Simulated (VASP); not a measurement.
# PbO2 (P4_2/mnm) in VASP: notebook

PbO2 is run at these levels: PBEsol; tasks: relaxation of shape and atoms at fixed volume.

All numbers are computed with VASP 6.6.1; they aren't measurements. Logs are shortened: lines on timing, memory, paths and dates and some standing lists are left out, and cuts for length are marked.

**1. The cell of the first run**

The structure is tetragonal, space group P4_2/mnm (No. 136). Conventional cell: a = 5.201 Å, b = 5.201 Å, c = 3.464 Å, α = 90.00°, β = 90.00°, γ = 90.00°. Within 2.9 Å of Pb (site symmetry mmm) lie 6 O at 2.23 to 2.27 Å. Within 2.9 Å of O (site symmetry m2m) lie 3 Pb at 2.23 to 2.27 Å and 1 O at 2.81 Å.

**2. Relaxation of shape and atoms at fixed volume, PBEsol (15.62 Å³/atom)**

File INCAR:

```
SYSTEM = PbO2
PREC = Accurate
ENCUT = 600
EDIFF = 1E-6
ISMEAR = 0
SIGMA = 0.1
LREAL = .FALSE.
LASPH = .TRUE.
NELM = 60
ALGO = Normal
ISIF = 4
LWAVE = .FALSE.
LCHARG = .FALSE.
GGA = PS
IBRION = 2
NSW = 50
EDIFFG = -0.01
```

File KPOINTS:

```
Automatic mesh
0
G
  8 8 10
  0 0 0
```

File POSCAR:

```
PbO2
1.0
    5.2013594859      0.0000000000      0.0000000000
    0.0000000000      5.2013594859      0.0000000000
    0.0000000000      0.0000000000      3.4639863754
Pb O
2 4
Direct
    0.0000000000      0.0000000000      0.0000000000
    0.5000000000      0.5000000000      0.5000000000
    0.3091625459      0.3091625459      0.0000000000
    0.1908374541      0.8091625459      0.5000000000
    0.6908374541      0.6908374541      0.0000000000
    0.8091625459      0.1908374541      0.5000000000
```

Potentials or basis: VASP PAW PBE potentials, release 64 (Pb_d, O).

Launch:

```console
cat potpaw_PBE.64/Pb_d/POTCAR potpaw_PBE.64/O/POTCAR > POTCAR
mpirun -np 1 vasp_std > vasp.out
```

OUTCAR:

```text
SYSTEM = PbO2
   PREC = Accurate
   ENCUT = 600
   EDIFF = 1E-6
   ISMEAR = 0
   LREAL = .FALSE.
   LASPH = .TRUE.
   NELM = 60
   ISIF = 4
   GGA = PS
   IBRION = 2
   NSW = 50
   EDIFFG = -0.01

 ion  position               nearest neighbor table
   1  0.000  0.000  0.000-   4 2.23   6 2.23   4 2.23   6 2.23   5 2.27   3 2.27   2 4.07   2 4.07
                             2 4.07   2 4.07   2 4.07   2 4.07   2 4.07   2 4.07
   2  0.500  0.500  0.500-   3 2.23   5 2.23   3 2.23   5 2.23   4 2.27   6 2.27   1 4.07   1 4.07
                             1 4.07   1 4.07   1 4.07   1 4.07   1 4.07   1 4.07
   3  0.309  0.309  0.000-   2 2.23   2 2.23   1 2.27
   4  0.191  0.809  0.500-   1 2.23   1 2.23   2 2.27
   5  0.691  0.691  0.000-   2 2.23   2 2.23   1 2.27
   6  0.809  0.191  0.500-   1 2.23   1 2.23   2 2.27

  LATTYP: Found a simple tetragonal cell.
 ALAT       =     5.2013594859
 C/A-ratio  =     0.6659771133

  Lattice vectors:

 A1 = (   5.2013594859,   0.0000000000,   0.0000000000)
 A2 = (   0.0000000000,   5.2013594859,   0.0000000000)
 A3 = (   0.0000000000,   0.0000000000,   3.4639863754)

Analysis of symmetry for initial positions (statically):
=====================================================================
 Subroutine PRICEL returns:
 Original cell was already a primitive cell.

 Routine SETGRP: Setting up the symmetry group for a
 simple tetragonal supercell.

 Subroutine GETGRP returns: Found 16 space group operations
 (whereof  8 operations were pure point group operations)
 out of a pool of 16 trial point group operations.

The static configuration has the point symmetry D_2h.
 The point group associated with its full space group is D_4h.

Analysis of symmetry for dynamics (positions and initial velocities):
=====================================================================
 Subroutine PRICEL returns:
 Original cell was already a primitive cell.

 Routine SETGRP: Setting up the symmetry group for a
 simple tetragonal supercell.

 Subroutine GETGRP returns: Found 16 space group operations
 (whereof  8 operations were pure point group operations)
 out of a pool of 16 trial point group operations.

The dynamic configuration has the point symmetry D_2h.
 The point group associated with its full space group is D_4h.

 Subroutine INISYM returns: Found 16 space group operations
 (whereof  8 operations are pure point group operations),
 and found     1 'primitive' translations

----------------------------------------------------------------------------------------

                                     Primitive cell

  volume of cell :      93.7152

  direct lattice vectors                    reciprocal lattice vectors
     5.201359486  0.000000000  0.000000000     0.192257429  0.000000000  0.000000000
     0.000000000  5.201359486  0.000000000     0.000000000  0.192257429  0.000000000
     0.000000000  0.000000000  3.463986375     0.000000000  0.000000000  0.288684738

  length of vectors
     5.201359486  5.201359486  3.463986375     0.192257429  0.192257429  0.288684738

  position of ions in fractional coordinates (direct lattice)
     0.000000000  0.000000000  0.000000000
     0.500000000  0.500000000  0.500000000
     0.309162546  0.309162546  0.000000000
     0.190837454  0.809162546  0.500000000
     0.690837454  0.690837454  0.000000000
     0.809162546  0.190837454  0.500000000

  ion indices of the primitive-cell ions
   primitive index   ion index
                 1           1
                 2           2
                 3           3
                 4           4
                 5           5
                 6           6

----------------------------------------------------------------------------------------

 KPOINTS: Automatic mesh

Automatic generation of k-mesh.
 Grid dimensions read from file:
 generate k-points for:    8    8   10

 Generating k-lattice:

  Cartesian coordinates                     Fractional coordinates (reciprocal lattice)
     0.024032179  0.000000000  0.000000000     0.125000000  0.000000000  0.000000000
     0.000000000  0.024032179  0.000000000     0.000000000  0.125000000  0.000000000
     0.000000000  0.000000000  0.028868474     0.000000000  0.000000000  0.100000000

  Length of vectors
     0.024032179  0.024032179  0.028868474

  Shift w.r.t. Gamma in fractional coordinates (k-lattice)
     0.000000000  0.000000000  0.000000000

 Subroutine IBZKPT returns following result:
 ===========================================

 Found     90 irreducible k-points:

 Following reciprocal coordinates:
            Coordinates               Weight
  0.000000  0.000000  0.000000      1.000000
  0.125000  0.000000  0.000000      4.000000
  0.250000  0.000000  0.000000      4.000000
  0.375000  0.000000  0.000000      4.000000
  0.500000  0.000000  0.000000      2.000000
  0.125000  0.125000  0.000000      4.000000
[... 16 lines left out ...]
  0.375000  0.125000  0.100000     16.000000
  0.500000  0.125000  0.100000      8.000000
 [... further k-points ...]
   k-points           NKPTS =     90   k-points in BZ     NKDIM =     90   number of bands    NBANDS=     31
   number of dos      NEDOS =    301   number of ions     NIONS =      6
   total plane-waves  NPLWV =  49392
   dimension x,y,z NGX =    42 NGY =   42 NGZ =   28
   dimension x,y,z NGXF=    84 NGYF=   84 NGZF=   56
   ions per type =               2   4
   NGX,Y,Z   is equivalent  to a cutoff of  13.42, 13.42, 13.44 a.u.
   NGXF,Y,Z  is equivalent  to a cutoff of  26.85, 26.85, 26.88 a.u.
 SYSTEM =  PbO2
   PREC   = accura    normal or accurate (medium, high low for compatibility)
   ISTART =      0    job   : 0-new  1-cont  2-samecut
   ICHARG =      2    charge: 1-file 2-atom 10-const
   ISPIN  =      1    spin polarized calculation?
   LNONCOLLINEAR =      F non collinear calculations
   LSORBIT =      F    spin-orbit coupling
   LASPH  =      T    aspherical Exc in radial PAW
   ENCUT  =  600.0 eV  44.10 Ry    6.64 a.u.  10.39 10.39  6.92*2*pi/ulx,y,z
   NELM   =     60;   NELMIN=  2; NELMDL= -5     # of ELM steps
   EDIFF  = 0.1E-05   stopping-criterion for ELM
   LREAL  =      F    real-space projection
   EDIFFG = -.1E-01   stopping-criterion for IOM
   NSW    =     50    number of steps for IOM
   IBRION =      2    ionic relax: 0-MD 1-quasi-New 2-CG
   NFREE  =      1    steps in history (QN), initial steepest desc. (CG)
   ISIF   =      4    stress and relaxation
   ISYM   =      2    0-nonsym 1-usesym 2-fastsym
   POTIM  = 0.5000    time-step for ionic-motion
   TEBEG  =    0.0;   TEEND  =   0.0 temperature during run
   PSTRESS=    0.0 pullay stress
   NELECT =      52.0000    total number of electrons
   NUPDOWN=      -1.0000    fix difference up-down
   EMIN   =  10.00;   EMAX   =-10.00  energy-range for DOS
   EFERMI =   0.00;   METHOD = LEGACY
   ISMEAR =     0;   SIGMA  =   0.10  broadening in eV -4-tet -1-fermi 0-gaus
   EFERMI_NEDOS =   21; number of points for ismear=-14 and -15
   IALGO  =     38    algorithm
   IMIX   =      4    mixing-type and parameters
     AMIX     =   0.40;   BMIX     =  1.00
     AMIX_MAG =   1.60;   BMIX_MAG =  1.00
  volume/ion in A,a.u.               =      15.62       105.40
  Fermi-wavevector in a.u.,A,eV,Ry     =   1.345259  2.542171 24.622767  1.809722
  Thomas-Fermi vector in A             =   2.473187
   LORBIT       =      0    0 simple, 1 ext, 2 COOP (PROOUT), +10 PAW based schemes
   GGA     = PS    functional components
   LHFCALC =     F    Hartree Fock is set to
   AEXX    =    0.0000 exact exchange contribution
   IVDW    =     0    specifies the selected vdW correction
   LEPSILON=     F    determine dielectric tensor
   LRPA    =     F    only Hartree local field effects (RPA)
 conjugate gradient relaxation of ions
 non-spin polarized calculation
 Gauss-broadening in eV      SIGMA  =   0.10
  energy-cutoff  :      600.00
  volume of cell :       93.72
 maximum number of plane-waves:      3154
 NGX is ok and might be reduce to    42

--------------------------------------- Ionic step        1  -------------------------------------------

 number of electron      51.9999976 magnetization

 Free energy of the ion-electron system (eV)
  ---------------------------------------------------
  ext. energy  EPLUGINS =         0.00000000
  ---------------------------------------------------
  free energy    TOTEN  =       -33.82199990 eV

  energy without entropy =      -33.81802383  energy(sigma->0) =      -33.82001186

------------------------ aborting loop because EDIFF is reached ----------------------------------------

  FORCE on cell =-STRESS in cart. coord.  units (eV):
  Direction    XX          YY          ZZ          XY          YZ          ZX
  --------------------------------------------------------------------------------------
  -------------------------------------------------------------------------------------
  Total       -5.2916590     -5.2916590     -6.1287673      0.0000000      0.0000000      0.0000000
  in kB      -90.4674851    -90.4674851   -104.7788910      0.0000000      0.0000000      0.0000000
  external PRESSURE =     -95.2379537 kB  Pullay stress =       0.0000000 kB
[... 105 lines left out ...]
  energy  without entropy=      -33.8254678128  energy(sigma->0) =      -33.82726960

--------------------------------------- Ionic step        4  -------------------------------------------

 number of electron      51.9999986 magnetization

 Free energy of the ion-electron system (eV)
  ---------------------------------------------------
  ext. energy  EPLUGINS =         0.00000000
  ---------------------------------------------------
  free energy    TOTEN  =       -33.82906736 eV

  energy without entropy =      -33.82545244  energy(sigma->0) =      -33.82725990

 E-fermi :   3.0820     XC(G=0): -10.3438

 val. band max:        3.0650249036   @ k =   0.1250   0.1250   0.0000
 cond. band min:       3.1112675354   @ k =   0.0000   0.0000   0.1000
 fundamental gap:      0.0462426318
 Fermi energy:         3.0820044862

 k-point     1 :       0.0000    0.0000    0.0000
  band No.  band energies     occupation
      1     -14.6786      2.00000
      2     -14.6599      2.00000
      3     -13.1487      2.00000
      4     -13.1487      2.00000
      5     -12.3286      2.00000
      6     -12.2580      2.00000
[... 805 lines left out ...]
     30       9.5043      0.00000
     31      11.4810      0.00000

 [... further k-points ...]

------------------------ aborting loop because EDIFF is reached ----------------------------------------

  FORCE on cell =-STRESS in cart. coord.  units (eV):
  Direction    XX          YY          ZZ          XY          YZ          ZX
  --------------------------------------------------------------------------------------
  -------------------------------------------------------------------------------------
  Total       -5.1155886     -5.1155886     -5.1833729      0.0000000      0.0000000      0.0000000
  in kB      -87.4573429    -87.4573429    -88.6161994      0.0000000      0.0000000      0.0000000
  external PRESSURE =     -87.8436284 kB  Pullay stress =       0.0000000 kB
[... 21 lines left out ...]
  FREE ENERGIE OF THE ION-ELECTRON SYSTEM (eV)
  ---------------------------------------------------
  free  energy   TOTEN  =       -33.8290673610 eV

  energy  without entropy=      -33.8254524371  energy(sigma->0) =      -33.82725990

 reached required accuracy - stopping structural energy minimisation
```

Run time: 11 min. Hardware: 1 thread of Intel Xeon Platinum 8488C (Sapphire Rapids), shared host; peak memory 0.4 GiB.

What came out:

```yaml
Free_energy: -33.8291 eV
Energy_gained_by_relaxing: 1.2 meV/atom
Ionic_steps: 4
Pressure_after_relaxing: -8.8 GPa
Largest_force_after_relaxing: 0.009 eV/Å
Band_gap_on_the_k_mesh: 0.02 eV (least direct gap 0.07 eV)
```

Forces in eV/Å, atoms in the order of the input:
```
Pb   0.000  0.000  0.000
Pb   0.000  0.000  0.000
O   -0.006 -0.006  0.000
O    0.006 -0.006  0.000
O    0.006  0.006  0.000
O   -0.006  0.006  0.000
```

The path:
```tsv
step	energy change (eV)	largest force (eV/Å)	pressure (GPa)	volume (Å³)
1	0.0000	0.0954	-9.52	93.72
2	-0.0045	0.0536	-9.22	93.72
3	-0.0071	0.0113	-8.78	93.72
4	-0.0071	0.0087	-8.78	93.72
```

Final structure:
```xyz
6
Lattice="5.2301 0.0000 0.0000 0.0000 5.2301 0.0000 0.0000 0.0000 3.4260" Properties=species:S:1:pos:R:3 pbc="T T T"
Pb    0.0000    0.0000    0.0000
Pb    2.6150    2.6150    1.7130
O     1.6250    1.6250    0.0000
O     0.9901    4.2400    1.7130
O     3.6051    3.6051    0.0000
O     4.2400    0.9901    1.7130
```

Levels at points of the mesh, in eV from the valence-band top:
| k point | band 23 | band 24 | band 25 | band 26 | band 27 | band 28 | band 29 | band 30 |
| --- | --- | --- | --- | --- | --- | --- | --- | --- |
| (0.00, 0.00, 0.00) | -0.61 | -0.61 | -0.53 | -0.53 | 0.12 | 3.50 | 5.57 | 5.57 |
| (0.50, 0.00, 0.00) | -0.62 | -0.62 | -0.36 | -0.36 | 1.71 | 1.71 | 6.14 | 6.14 |
| (0.50, 0.50, 0.00) | -0.64 | -0.64 | -0.44 | -0.44 | 2.10 | 2.10 | 6.22 | 6.22 |
| (0.00, 0.00, 0.50) | -0.91 | -0.91 | -0.67 | -0.67 | 3.05 | 3.05 | 8.12 | 8.12 |
| (0.50, 0.00, 0.50) | -0.64 | -0.64 | -0.36 | -0.36 | 3.28 | 3.28 | 6.45 | 6.45 |
| (0.50, 0.50, 0.50) | -0.60 | -0.60 | -0.46 | -0.46 | 2.31 | 2.31 | 7.60 | 7.60 |

Caveat: the PAW data sets were made with another functional, which shifts forces and pressure a little; spin-orbit coupling is left out, which moves the levels of the heavy elements. A k mesh can miss the band edges.

**3. Relaxation of shape and atoms at fixed volume, PBEsol (14.63 Å³/atom)**

This run uses another cell than the first one, of 14.63 Å³/atom.

File INCAR:

```
SYSTEM = PbO2
  PREC = Accurate
  ENCUT = 600
  EDIFF = 1E-7
  ISMEAR = 0
  SIGMA = 0.1
  LREAL = .False.
  LASPH = .True.
  NELM = 80
  ALGO = Normal
  ISIF = 4
  LWAVE = .False.
  LCHARG = .False.
  GGA = PS
  IBRION = 2
  NSW = 50
  EDIFFG = -0.01
```

File KPOINTS:

```
regular mesh
0
Gamma
  8 8 10
  0 0 0
```

File POSCAR:

```
PbO2
1.0
    5.0468026084      0.0000000000      0.0000000000
    0.0000000000      5.0468026084      0.0000000000
    0.0000000000      0.0000000000      3.4452585419
Pb O
2 4
Direct
    0.0000000000      0.0000000000      0.0000000000
    0.5000000000      0.5000000000      0.5000000000
    0.3076244527      0.3076244527      0.0000000000
    0.1923755473      0.8076244527      0.5000000000
    0.6923755473      0.6923755473      0.0000000000
    0.8076244527      0.1923755473      0.5000000000
```

Potentials or basis: VASP PAW PBE potentials, release 64 (Pb_d, O).

Launch:

```console
cat potpaw_PBE.64/Pb_d/POTCAR potpaw_PBE.64/O/POTCAR > POTCAR
mpirun -np 1 vasp_std > vasp.out
```

OUTCAR:

```text
SYSTEM = PbO2
   PREC = Accurate
   ENCUT = 600
   EDIFF = 1E-7
   ISMEAR = 0
   LREAL = .False.
   LASPH = .True.
   NELM = 80
   ISIF = 4
   GGA = PS
   IBRION = 2
   NSW = 50
   EDIFFG = -0.01

 ion  position               nearest neighbor table
   1  0.000  0.000  0.000-   3 2.20   5 2.20   4 2.20   6 2.20   4 2.20   6 2.20   2 3.96   2 3.96
                             2 3.96   2 3.96   2 3.96   2 3.96   2 3.96   2 3.96
   2  0.500  0.500  0.500-   4 2.20   6 2.20   5 2.20   3 2.20   3 2.20   5 2.20   1 3.96   1 3.96
                             1 3.96   1 3.96   1 3.96   1 3.96   1 3.96   1 3.96
   3  0.308  0.308  0.000-   1 2.20   2 2.20   2 2.20
   4  0.192  0.808  0.500-   2 2.20   1 2.20   1 2.20
   5  0.692  0.692  0.000-   1 2.20   2 2.20   2 2.20
   6  0.808  0.192  0.500-   2 2.20   1 2.20   1 2.20

  LATTYP: Found a simple tetragonal cell.
[... 360 lines left out ...]
  free energy    TOTEN  =       -34.05301799 eV

  energy without entropy =      -34.05022827  energy(sigma->0) =      -34.05162313

 E-fermi :   3.7535     XC(G=0): -10.7062

 val. band max:        3.7457497860   @ k =   0.1250   0.1250   0.0000
 cond. band min:       3.7623283631   @ k =   0.0000   0.0000   0.1000
 fundamental gap:      0.0165785771
 Fermi energy:         3.7535331411

 k-point     1 :       0.0000    0.0000    0.0000
  band No.  band energies     occupation
      1     -14.3134      2.00000
      2     -14.2328      2.00000
      3     -12.6204      2.00000
      4     -12.6204      2.00000
      5     -11.7362      2.00000
      6     -11.5736      2.00000
[... 805 lines left out ...]
     30      10.3293      0.00000
     31      12.8158      0.00000

 [... further k-points ...]

------------------------ aborting loop because EDIFF is reached ----------------------------------------

  FORCE on cell =-STRESS in cart. coord.  units (eV):
  Direction    XX          YY          ZZ          XY          YZ          ZX
  --------------------------------------------------------------------------------------
  -------------------------------------------------------------------------------------
  Total       -1.7893796     -1.7893796     -1.8124722      0.0000000      0.0000000      0.0000000
  in kB      -32.6707126    -32.6707126    -33.0923395      0.0000000      0.0000000      0.0000000
  external PRESSURE =     -32.8112549 kB  Pullay stress =       0.0000000 kB
[... 21 lines left out ...]
  FREE ENERGIE OF THE ION-ELECTRON SYSTEM (eV)
  ---------------------------------------------------
  free  energy   TOTEN  =       -34.0530179892 eV

  energy  without entropy=      -34.0502282742  energy(sigma->0) =      -34.05162313

 reached required accuracy - stopping structural energy minimisation
```

OSZICAR:

```text
N       E                     dE             d eps       ncg     rms          rms(c)
DAV:   1     0.714500072419E+03    0.71450E+03   -0.28609E+04  5580   0.222E+03
DAV:   2     0.625156665711E+02   -0.65198E+03   -0.62957E+03  6092   0.578E+02
[... 38 lines left out ...]
   4 F= -.34052922E+02 E0= -.34051526E+02  d E =-.256800E-02
       N       E                     dE             d eps       ncg     rms          rms(c)
DAV:   1    -0.340531162617E+02   -0.19439E-03   -0.33469E-02  5588   0.131E+00    0.800E-02
DAV:   2    -0.340530720944E+02    0.44167E-04   -0.87233E-04  8822   0.293E-01    0.468E-02
DAV:   3    -0.340530190825E+02    0.53012E-04   -0.53436E-05  8459   0.891E-02    0.895E-03
DAV:   4    -0.340530179749E+02    0.11076E-05   -0.10590E-05  8727   0.270E-02    0.208E-03
DAV:   5    -0.340530179892E+02   -0.14265E-07   -0.21453E-07  4782   0.500E-03
   5 F= -.34053018E+02 E0= -.34051623E+02  d E =-.961438E-04
```

It took 11 min on 1 thread of Intel Xeon Platinum 8488C (Sapphire Rapids), shared host; peak memory 0.38 GiB.

Results:

- Free energy: -34.0530 eV
- Energy gained by relaxing: 0.4 meV/atom
- Ionic steps: 5
- Pressure after relaxing: -3.3 GPa
- Largest force after relaxing: 0.007 eV/Å
- Band gap on the k mesh: 0.03 eV

Forces on the atoms (eV/Å):
```
Pb   0.000  0.000  0.000
Pb   0.000  0.000  0.000
O   -0.005 -0.005  0.000
O    0.005 -0.005  0.000
O    0.005  0.005  0.000
O   -0.005  0.005  0.000
```

The path:
```tsv
step	energy change (eV)	largest force (eV/Å)	pressure (GPa)	volume (Å³)
1	0.0000	0.0565	-3.65	87.75
2	-0.0019	0.0180	-3.48	87.75
3	-0.0026	0.0197	-3.30	87.75
4	-0.0026	0.0219	-3.29	87.75
5	-0.0027	0.0071	-3.28	87.75
```

Final structure:
```
CELL_PARAMETERS angstrom
5.06473 0.00000 0.00000
0.00000 5.06473 0.00000
0.00000 0.00000 3.42091
ATOMIC_POSITIONS crystal
Pb 0.00000 0.00000 0.00000
Pb 0.50000 0.50000 0.50000
O 0.30823 0.30823 0.00000
O 0.19177 0.80823 0.50000
O 0.69177 0.69177 0.00000
O 0.80823 0.19177 0.50000
```

Caveat: the PAW data sets were made with another functional, which shifts forces and pressure a little; spin-orbit coupling is left out, which moves the levels of the heavy elements. A k mesh can miss the band edges.

The gap in the log of VASP goes by the Fermi energy; the results here count the filled bands.